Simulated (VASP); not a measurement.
A run of VASP 6.6.1:

Contents of INCAR:

```
SYSTEM = C
PREC     = Accurate       ! precision mode
ENCUT    = 520            ! plane-wave cutoff, eV
EDIFF    = 1E-6           ! SCF threshold, eV
ISMEAR   = 0              ! smearing method
SIGMA    = 0.1            ! smearing width, eV
LREAL    = .False.        ! projectors in reciprocal space
LASPH    = .True.         ! aspherical terms in the spheres
NELM     = 80             ! most SCF steps
ALGO     = Normal         ! electronic algorithm
ISIF     = 2              ! what is computed and relaxed
LWAVE    = .False.        ! write WAVECAR
LCHARG   = .False.        ! write CHGCAR
LDIPOL   = .True.       
IDIPOL   = 3            
DIPOL    = 0.5 0.5 0.500
IBRION   = 2              ! ionic algorithm
NSW      = 70             ! ionic steps
EDIFFG   = -0.03          ! ionic threshold
ISYM     = 0            
KPAR     = 2
```

The input KPOINTS:

```
regular mesh
0
Gamma
  7 4 1
  0 0 0
```

POSCAR

```
C
1.0
    4.2339181129      0.0000000000      0.0000000000
   -2.1169590565      8.6125407578      0.0000000000
    0.0000000000      0.0000000000     18.8394279234
C
10
Selective dynamics
Direct
    0.1565970929      0.9798608525      0.3715611763  F F F
    0.8232637596      0.9798608525      0.3715611763  F F F
    0.6465275192      0.9597217051      0.4357805881  F F F
    0.3131941859      0.9597217051      0.4357805881  F F F
    0.1364579455      0.9395825576      0.5000000000  T T T
    0.8031246121      0.9395825576      0.5000000000  T T T
    0.6263883717      0.9194434101      0.5642194119  T T T
    0.2930550384      0.9194434101      0.5642194119  T T T
    0.1163187980      0.8993042627      0.6284388237  T T T
    0.7829854647      0.8993042627      0.6284388237  T T T
```

Potentials or basis: VASP PAW LDA potentials, release 64 (C).

Launch:

```sh
$ cat potpaw_LDA.64/C/POTCAR > POTCAR
$ mpirun -np 2 vasp_std > vasp.out
```

Hardware: 2 MPI ranks on Intel(R) Xeon(R) 6975P-C (Granite Rapids), with other jobs on the host.

**Question.** Estimate the wall time of this run.

**Answer.** Run time: 26 min on 2 MPI ranks on Intel(R) Xeon(R) 6975P-C (Granite Rapids) (shared host), peak memory 0.64 GiB a rank. Counts: scf iterations 281, k points 15, ion steps 22.
